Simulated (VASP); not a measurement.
# Zr (P6_3/mmc) in VASP: a series of runs, part 2 of 2

VASP 6.6.1. The steps go on from the part before.

## Step 4: Elastic constants, LDA

Input file INCAR:

```
SYSTEM = Zr
PREC = Accurate
ENCUT = 600
EDIFF = 1E-8
ISMEAR = -1
SIGMA = 0.05
LREAL = .FALSE.
LASPH = .TRUE.
NELM = 60
ALGO = Normal
ISIF = 3
LWAVE = .FALSE.
LCHARG = .TRUE.
NBANDS = 19
IBRION = 6
NFREE = 2
POTIM = 0.015
NSW = 1
```

Input file KPOINTS:

```
Automatic mesh
0
G
  7 7 4
  0 0 0
```

Input file POSCAR:

```
Zr
1.0
    3.2320000000      0.0000000000      0.0000000000
   -1.6160000000      2.7989941050      0.0000000000
    0.0000000000      0.0000000000      5.1470000000
Zr
2
Direct
    0.6666666667      0.3333333333      0.7500000000
    0.3333333333      0.6666666667      0.2500000000
```

Potentials or basis: VASP PAW LDA potentials, release 64 (Zr_sv).

The run is started by

```bash
$ cat potpaw_LDA.64/Zr_sv/POTCAR > POTCAR
$ mpirun -np 1 vasp_std > vasp.out
```

OUTCAR:

```text
SYSTEM = Zr
   PREC = Accurate
   ENCUT = 600
   EDIFF = 1E-8
   ISMEAR = -1
   LREAL = .FALSE.
   LASPH = .TRUE.
   NELM = 60
   ISIF = 3
   IBRION = 6
   NFREE = 2
   POTIM = 0.015
   NSW = 1

 ion  position               nearest neighbor table
   1  0.667  0.333  0.750-   2 3.18   2 3.18   2 3.18   2 3.18   2 3.18   2 3.18
   2  0.333  0.667  0.250-   1 3.18   1 3.18   1 3.18   1 3.18   1 3.18   1 3.18

  LATTYP: Found a hexagonal cell.
 ALAT       =     3.2320000000
 C/A-ratio  =     1.5925123762

  Lattice vectors:

 A1 = (   3.2320000000,   0.0000000000,   0.0000000000)
 A2 = (  -1.6160000000,   2.7989941050,   0.0000000000)
 A3 = (   0.0000000000,   0.0000000000,   5.1470000000)

Analysis of symmetry for initial positions (statically):
=====================================================================
 Subroutine PRICEL returns:
 Original cell was already a primitive cell.

 Routine SETGRP: Setting up the symmetry group for a
 hexagonal supercell.

 Subroutine GETGRP returns: Found 24 space group operations
 (whereof 12 operations were pure point group operations)
 out of a pool of 24 trial point group operations.

The static configuration has the point symmetry D_3d.
 The point group associated with its full space group is D_6h.

Analysis of symmetry for dynamics (positions and initial velocities):
=====================================================================
 Subroutine PRICEL returns:
 Original cell was already a primitive cell.

 Routine SETGRP: Setting up the symmetry group for a
 hexagonal supercell.

 Subroutine GETGRP returns: Found 24 space group operations
 (whereof 12 operations were pure point group operations)
 out of a pool of 24 trial point group operations.

The dynamic configuration has the point symmetry D_3d.
 The point group associated with its full space group is D_6h.

 Subroutine INISYM returns: Found 24 space group operations
 (whereof 12 operations are pure point group operations),
 and found     1 'primitive' translations

----------------------------------------------------------------------------------------

                                     Primitive cell

  volume of cell :      46.5616

  direct lattice vectors                    reciprocal lattice vectors
     3.232000000  0.000000000  0.000000000     0.309405941  0.178635603  0.000000000
    -1.616000000  2.798994105  0.000000000     0.000000000  0.357271206  0.000000000
     0.000000000  0.000000000  5.147000000     0.000000000  0.000000000  0.194287935

  length of vectors
[... 235 lines left out ...]

[... ionic steps 4 to 14 ...]

--------------------------------------- Ionic step       15  -------------------------------------------

 number of electron      24.0000000 magnetization

------------------------ aborting loop because EDIFF is reached ----------------------------------------
[... 67 lines left out ...]
--------------------------------------- Ionic step       17  -------------------------------------------

 number of electron      24.0000000 magnetization

 Free energy of the ion-electron system (eV)
  ---------------------------------------------------
  ext. energy  EPLUGINS =         0.00000000
  ---------------------------------------------------
  free energy    TOTEN  =       -18.52938004 eV

  energy without entropy =      -18.50723330  energy(sigma->0) =      -18.51830667

 E-fermi :   8.8482     XC(G=0): -11.2946

 val. band max:        8.7857231032   @ k =   0.0000   0.0000   0.5000
 cond. band min:       8.8629819035   @ k =   0.2857   0.2857   0.2500
 fundamental gap:      0.0772588003
 Fermi energy:         8.8481858061

 k-point     1 :       0.0000    0.0000    0.0000
  band No.  band energies     occupation
      1     -39.7659      2.00000
      2     -39.6070      2.00000
      3     -18.4456      2.00000
      4     -17.5590      2.00000
      5     -17.5590      2.00000
      6     -17.4196      2.00000
[... 505 lines left out ...]
      6     -17.9122      2.00000
[... 11 lines left out ...]
     18      13.3826      0.00000
     19      16.0213      0.00000

 [... further k-points ...]
[... 5 lines left out ...]
  --------------------------------------------------------------------------------------
  -------------------------------------------------------------------------------------
  Total       -1.7063288     -1.7063288     -1.7507961      0.0000000      0.0000000      0.0000000
  in kB      -58.7145575    -58.7145575    -60.2446709      0.0000000      0.0000000      0.0000000
  external PRESSURE =     -59.2245953 kB  Pullay stress =       0.0000000 kB
[... 17 lines left out ...]
  FREE ENERGIE OF THE ION-ELECTRON SYSTEM (eV)
  ---------------------------------------------------
  free  energy   TOTEN  =       -18.5293800400 eV

  energy  without entropy=      -18.5072333025  energy(sigma->0) =      -18.51830667

 INTERNAL STRAIN TENSORS FROM STRAINED CELLS
 ============================================

 INTERNAL STRAIN TENSOR FOR ION    1 for displacements in x,y,z  (eV/Angst):
          X           Y           Z          XY          YZ          ZX
  --------------------------------------------------------------------------------
  x     0.00000     0.00000     0.00000     2.75492     0.00000    -0.00000
  y     2.75365    -2.74765    -0.00000     0.00017    -0.00017     0.00018
  z     0.00000     0.00000     0.00000     0.00000    -0.00175     0.00000

 INTERNAL STRAIN TENSORS FROM DISPLACED ATOMS
 ============================================

 INTERNAL STRAIN TENSOR FOR ION    1 for displacements in x,y,z  (eV/Angst):
          X           Y           Z          XY          YZ          ZX
  --------------------------------------------------------------------------------
  x    -0.00000     0.00000     0.00000     2.82347     0.00000     0.00000
  y     2.82347    -2.82347     0.00000     0.00000     0.00000     0.00000
  z    -0.00000     0.00000     0.00000     0.00000     0.00000     0.00000

 INTERNAL STRAIN TENSOR FOR ION    2 for displacements in x,y,z  (eV/Angst):
          X           Y           Z          XY          YZ          ZX
  --------------------------------------------------------------------------------
  x     0.00000     0.00000     0.00000    -2.82347     0.00000     0.00000
  y    -2.82347     2.82347    -0.00000     0.00000     0.00000     0.00000
  z     0.00000    -0.00000    -0.00000     0.00000     0.00000     0.00000

 Eigenvectors and eigenvalues of the dynamical matrix
 ----------------------------------------------------

   1 f  =    3.775433 THz    23.721745 2PiTHz  125.934889 cm-1    15.613929 meV
             X         Y         Z           dx          dy          dz
      1.616000  0.932998  3.860250     0.000000    0.000000    0.707107
     -0.000000  1.865996  1.286750    -0.000000   -0.000000   -0.707107
[... 16 lines left out ...]
   5 f  =    0.000000 THz     0.000000 2PiTHz    0.000000 cm-1     0.000000 meV
             X         Y         Z           dx          dy          dz
      1.616000  0.932998  3.860250    -0.707107   -0.000000   -0.000000
     -0.000000  1.865996  1.286750    -0.707107   -0.000000    0.000000

   6 f/i=    0.000000 THz     0.000000 2PiTHz    0.000001 cm-1     0.000000 meV
             X         Y         Z           dx          dy          dz
      1.616000  0.932998  3.860250    -0.000000   -0.696438   -0.122368
     -0.000000  1.865996  1.286750     0.000000   -0.696438   -0.122368

--------------------------------------------------------------------------------------------------------

 ELASTIC MODULI CONTR FROM IONIC RELAXATION (kBar)
 Direction    XX          YY          ZZ          XY          YZ          ZX
 --------------------------------------------------------------------------------
 XX        -762.9730    762.9730     -0.0000      0.0000      0.0000      0.0000
 YY         762.9730   -762.9730      0.0000     -0.0000      0.0000      0.0000
 ZZ          -0.0000      0.0000     -0.0000      0.0000      0.0000      0.0000
 XY           0.0000     -0.0000      0.0000   -762.9730      0.0000      0.0000
 YZ           0.0000      0.0000      0.0000      0.0000      0.0000      0.0000
 ZX           0.0000      0.0000      0.0000      0.0000      0.0000      0.0000
 --------------------------------------------------------------------------------

 TOTAL ELASTIC MODULI (kBar)
 Direction    XX          YY          ZZ          XY          YZ          ZX
 --------------------------------------------------------------------------------
 XX         444.4250   1553.7376    674.4670      0.0000      0.0000      0.0000
 YY        1553.7376    444.4250    674.4670     -0.0000     -0.0000      0.0000
 ZZ         674.4670    674.4670   1389.9132      0.0000      0.0000      0.0000
 XY           0.0000     -0.0000      0.0000   -554.6563      0.0000      0.0000
 YZ           0.0000     -0.0000      0.0000      0.0000    157.7090      0.0000
 ZX           0.0000      0.0000      0.0000     -0.0000      0.0000    157.7090
 --------------------------------------------------------------------------------
```

OSZICAR:

```text
N       E                     dE             d eps       ncg     rms          rms(c)
DAV:   1     0.227276885313E+03    0.22728E+03   -0.14090E+04   912   0.139E+03
DAV:   2    -0.212986293470E+01   -0.22941E+03   -0.22512E+03  1054   0.384E+02
DAV:   3    -0.189610747147E+02   -0.16831E+02   -0.16658E+02  1648   0.766E+01
[... 192 lines left out ...]
DAV:   4    -0.185293855590E+02    0.35969E-04   -0.56116E-05  1186   0.540E-02    0.150E-02
DAV:   5    -0.185293803205E+02    0.52384E-05   -0.10239E-05  1350   0.229E-02    0.293E-03
DAV:   6    -0.185293800617E+02    0.25879E-06   -0.87869E-07  1269   0.938E-03    0.837E-04
DAV:   7    -0.185293800443E+02    0.17394E-07   -0.96533E-08  1238   0.250E-03    0.338E-04
DAV:   8    -0.185293800400E+02    0.43415E-08   -0.13778E-08   809   0.122E-03
  17 F= -.18529380E+02 E0= -.18518307E+02  d E =-.221467E-01
```

Wall time 4.2 min (1 thread of Intel Xeon 6975P-C (Granite Rapids), shared host); peak memory 0.25 GiB.

What came out:

| Quantity | Value |
| --- | --- |
| Voigt bulk modulus | 84 GPa |
| Highest phonon frequency at Γ | 126 cm⁻¹ |

Phonon frequencies in cm⁻¹ (negative: imaginary):
| q point | frequencies |
| --- | --- |
| (0.000, 0.000, 0.000) | 0 0 0 46 46 126 |

Elastic tensor in Voigt notation (GPa, in the Cartesian axes of the cell as first typed):
```
 39 149  62   0   0   0
149  39  62   0   0   0
 62  62 133   0   0   0
  0   0   0  16   0   0
  0   0   0   0  16   0
  0   0   0   0   0 -55
```

Clamped-ion elastic tensor (GPa):
```
115  73  62   0   0   0
 73 115  62   0   0   0
 62  62 133   0   0   0
  0   0   0  16   0   0
  0   0   0   0  16   0
  0   0   0   0   0  21
```

Note on the elastic constants: the cell is under a tension of 5.9 GPa (a pressure of −5.9 GPa), the mean of the first three numbers on OUTCAR's first "in kB" line. That line isn't among those quoted here. With IBRION = 6, VASP's tables follow a convention in which the nine constants of the upper-left block (C11, C12, …, C33) lack the cell's pressure, while stability, moduli and sound speeds follow from the slopes of stress against strain, which include it. So 5.9 GPa was taken from those nine, and the others, such as C44, are unchanged. That makes C11 39 GPa in place of 44, and the Voigt bulk modulus 84 GPa in place of 90. The table in the OUTCAR excerpt is as VASP printed it.

Caveat: the cell is under stress, which shifts elastic constants; the elastic tensor has a negative eigenvalue, so either the cell is unstable as it stands or the mesh is too thin.

## Step 5: Vibrations by perturbation theory, PBEsol

Input file INCAR:

```
SYSTEM = Zr
PREC = Accurate
ENCUT = 520
EDIFF = 1E-8
ISMEAR = -1
SIGMA = 0.05
LREAL = .False.
LASPH = .True.
NELM = 80
ALGO = Fast
ISIF = 2
LWAVE = .False.
LCHARG = .False.
GGA = PS
NBANDS = 19
IBRION = 8
NSW = 1
```

Input file KPOINTS:

```
regular mesh
0
Gamma
  8 8 6
  0 0 0
```

POSCAR is that of step 4.

Potentials or basis: VASP PAW PBE potentials, release 64 (Zr_sv).

The run is started by

```bash
$ cat potpaw_PBE.64/Zr_sv/POTCAR > POTCAR
$ mpirun -np 1 vasp_std > vasp.out
```

OUTCAR:

```text
SYSTEM = Zr
   PREC = Accurate
   ENCUT = 520
   EDIFF = 1E-8
   ISMEAR = -1
   LREAL = .False.
   LASPH = .True.
   NELM = 80
   ISIF = 2
   GGA = PS
   IBRION = 8
   NSW = 1

 ion  position               nearest neighbor table
   1  0.667  0.333  0.750-   2 3.18   2 3.18   2 3.18   2 3.18   2 3.18   2 3.18
   2  0.333  0.667  0.250-   1 3.18   1 3.18   1 3.18   1 3.18   1 3.18   1 3.18

  LATTYP: Found a hexagonal cell.
 ALAT       =     3.2320000000
 C/A-ratio  =     1.5925123762

  Lattice vectors:

 A1 = (   3.2320000000,   0.0000000000,   0.0000000000)
 A2 = (  -1.6160000000,   2.7989941050,   0.0000000000)
 A3 = (   0.0000000000,   0.0000000000,   5.1470000000)

Analysis of symmetry for initial positions (statically):
=====================================================================
 Subroutine PRICEL returns:
 Original cell was already a primitive cell.

 Routine SETGRP: Setting up the symmetry group for a
 hexagonal supercell.

 Subroutine GETGRP returns: Found 24 space group operations
 (whereof 12 operations were pure point group operations)
 out of a pool of 24 trial point group operations.

The static configuration has the point symmetry D_3d.
 The point group associated with its full space group is D_6h.

Analysis of symmetry for dynamics (positions and initial velocities):
=====================================================================
 Subroutine PRICEL returns:
 Original cell was already a primitive cell.

 Routine SETGRP: Setting up the symmetry group for a
[... 719 lines left out ...]

  FREE ENERGIE OF THE ION-ELECTRON SYSTEM (eV)
  ---------------------------------------------------
  free  energy   TOTEN  =       -18.1510089914 eV

  energy  without entropy=      -18.1331293968  energy(sigma->0) =      -18.14206919

[... ionic steps 2 to 3 ...]

--------------------------------------- Ionic step        4  -------------------------------------------

------------------------ aborting loop because EDIFF is reached ----------------------------------------

[... ionic steps 5 to 5 ...]

--------------------------------------- Ionic step        6  -------------------------------------------

 Free energy of the ion-electron system (eV)
  ---------------------------------------------------
  ---------------------------------------------------
  free energy    TOTEN  =        -0.74782234 eV

  energy without entropy =       -0.74782234

------------------------ aborting loop because EDIFF is reached ----------------------------------------

 INTERNAL STRAIN TENSOR  FOR ION    1  DIRECTION 3   (eV/Angst):
 -----------------------------------------------------------------------------
     0.11609 -0.00000 -0.00000
     0.00000  0.11609 -0.00000
     0.00000  0.00000 -0.23045

 INTERNAL STRAIN TENSOR FOR ION    2 for displacements in x,y,z  (eV/Angst):
          X           Y           Z          XY          YZ          ZX
  --------------------------------------------------------------------------------
  x     0.00000     0.00000     0.00000    -1.38959     0.00000     0.00000
  y    -1.38959     1.38959     0.00000     0.00000     0.00000     0.00000
  z    -0.00000     0.00000     0.00000     0.00000    -0.00000     0.00000

 SECOND DERIVATIVES (NOT SYMMETRIZED)
 ------------------------------------
               1X          1Y          1Z          2X          2Y          2Z
  1X    -0.599538    0.000000    0.000000    0.599538    0.000000    0.000000
  1Y     0.000000   -0.599538    0.000000   -0.000000    0.599538    0.000000
  1Z     0.000000   -0.000000   -3.303190    0.000000    0.000000    3.303190
  2X     0.599538    0.000000    0.000000   -0.599538    0.000000    0.000000
  2Y    -0.000000    0.599538    0.000000    0.000000   -0.599538    0.000000
  2Z     0.000000    0.000000    3.303190    0.000000   -0.000000   -3.303190

 Eigenvectors and eigenvalues of the dynamical matrix
 ----------------------------------------------------

   1 f  =    4.207053 THz    26.433692 2PiTHz  140.332173 cm-1    17.398964 meV
             X         Y         Z           dx          dy          dz
      1.616000  0.932998  3.860250     0.000000    0.000000    0.707107
     -0.000000  1.865996  1.286750     0.000000    0.000000   -0.707107
[... 16 lines left out ...]
   5 f  =    0.000000 THz     0.000000 2PiTHz    0.000000 cm-1     0.000000 meV
             X         Y         Z           dx          dy          dz
      1.616000  0.932998  3.860250     0.000000    0.000000    0.707107
     -0.000000  1.865996  1.286750     0.000000    0.000000    0.707107

   6 f/i=    0.000000 THz     0.000000 2PiTHz    0.000000 cm-1     0.000000 meV
             X         Y         Z           dx          dy          dz
      1.616000  0.932998  3.860250     0.530447    0.467575    0.000000
     -0.000000  1.865996  1.286750     0.530447    0.467575    0.000000

--------------------------------------------------------------------------------------------------------

 ELASTIC MODULI CONTR FROM IONIC RELAXATION (kBar)
 Direction    XX          YY          ZZ          XY          YZ          ZX
 --------------------------------------------------------------------------------
 XX        -110.8256    110.8256      0.0000      0.0000      0.0000      0.0000
 YY         110.8256   -110.8256     -0.0000     -0.0000     -0.0000      0.0000
 ZZ           0.0000     -0.0000     -0.0000     -0.0000     -0.0000      0.0000
 XY           0.0000     -0.0000     -0.0000   -110.8256      0.0000      0.0000
 YZ           0.0000     -0.0000     -0.0000      0.0000     -0.0000      0.0000
 ZX           0.0000      0.0000      0.0000      0.0000      0.0000      0.0000
 --------------------------------------------------------------------------------
```

OSZICAR:

```text
N       E                     dE             d eps       ncg     rms          rms(c)
DAV:   1     0.214745048552E+03    0.21475E+03   -0.13286E+04  1520   0.125E+03
DAV:   2    -0.235174271866E+01   -0.21710E+03   -0.21286E+03  1759   0.365E+02
DAV:   3    -0.185276388845E+02   -0.16176E+02   -0.16012E+02  2726   0.719E+01
DAV:   4    -0.189847014946E+02   -0.45706E+00   -0.45646E+00  1765   0.122E+01
[... 85 lines left out ...]
RMM:  18    -0.747822021034E+00   -0.48703E-06    0.19379E-06  4714   0.871E-04    0.111E-04
RMM:  19    -0.747821940578E+00    0.80457E-07    0.34713E-06  4374   0.794E-04    0.884E-05
RMM:  20    -0.747822283600E+00   -0.34302E-06    0.94743E-07  4628   0.709E-04    0.802E-05
RMM:  21    -0.747822237032E+00    0.46568E-07    0.15876E-06  4703   0.642E-04    0.835E-05
RMM:  22    -0.747822339280E+00   -0.10225E-06    0.73998E-07  4581   0.591E-04    0.887E-05
 Linear response finished
```

Wall time 3.2 min (1 thread of Intel Xeon 6975P-C (Granite Rapids), shared host); peak memory 0.34 GiB.

Results:

```
Highest phonon frequency at Γ : 140 cm⁻¹
```

Phonon frequencies in cm⁻¹ (negative: imaginary):
```
              q point      frequencies
(0.000, 0.000, 0.000)  0 0 0 60 60 140
```

Caveat: the cell wasn't relaxed at this level first, which shifts response properties; the PAW data sets were made with another functional, which shifts forces and pressure a little.

## Step 6: Elastic constants, PBEsol

Input file INCAR:

```
  PREC = Accurate
  ENCUT = 600
  EDIFF = 1E-8
  ISMEAR = -1
  SIGMA = 0.05
  LREAL = False
  LASPH = True
  NELM = 80
  ALGO = Normal
  ISIF = 3
  LWAVE = False
  LCHARG = True
  GGA = PS
  NBANDS = 19
  IBRION = 6
  NFREE = 2
  POTIM = 0.015
  NSW = 1
```

Input file KPOINTS:

```
Automatic mesh
0
Gamma
  8 8 6
```

POSCAR is that of step 5.

Potentials or basis: VASP PAW PBE potentials, release 64 (Zr_sv).

The run is started by

```bash
$ cat potpaw_PBE.64/Zr_sv/POTCAR > POTCAR
$ mpirun -np 1 vasp_std > vasp.out
```

Run time: 7.9 min. Hardware: 1 thread of Intel Xeon 6975P-C (Granite Rapids), shared host; peak memory 0.33 GiB.

Results (log left out):

| Quantity | Value |
| --- | --- |
| Voigt bulk modulus | 91 GPa |
| Highest phonon frequency at Γ | 141 cm⁻¹ |

Phonon frequencies in cm⁻¹ (negative: imaginary):
```
              q point      frequencies
(0.000, 0.000, 0.000)  0 0 0 60 60 141
```

Elastic tensor in Voigt notation (GPa, in the Cartesian axes of the cell as first typed):
```
127  74  62   0   0   0
 74 127  62   0   0   0
 62  62 165   0   0   0
  0   0   0  27   0   0
  0   0   0   0  27   0
  0   0   0   0   0  26
```

Clamped-ion elastic tensor (GPa):
```
150  52  62   0   0   0
 52 150  62   0   0   0
 62  62 165   0   0   0
  0   0   0  27   0   0
  0   0   0   0  27   0
  0   0   0   0   0  49
```

Note on the elastic constants: here the pressures along x, y and z are −3.1, −3.1 and −2.5 GPa, so each of the nine constants of the upper-left block (C11, C12, …, C33) had the mean of the pressures along its two axes added. For a stress that isn't hydrostatic this is approximate, and the constants may still be off by about 0.59 GPa. That makes C11 127 GPa in place of 131, and the Voigt bulk modulus 91 GPa in place of 94.

Caveat: the cell is under stress, which shifts elastic constants; the PAW data sets were made with another functional, which shifts forces and pressure a little.
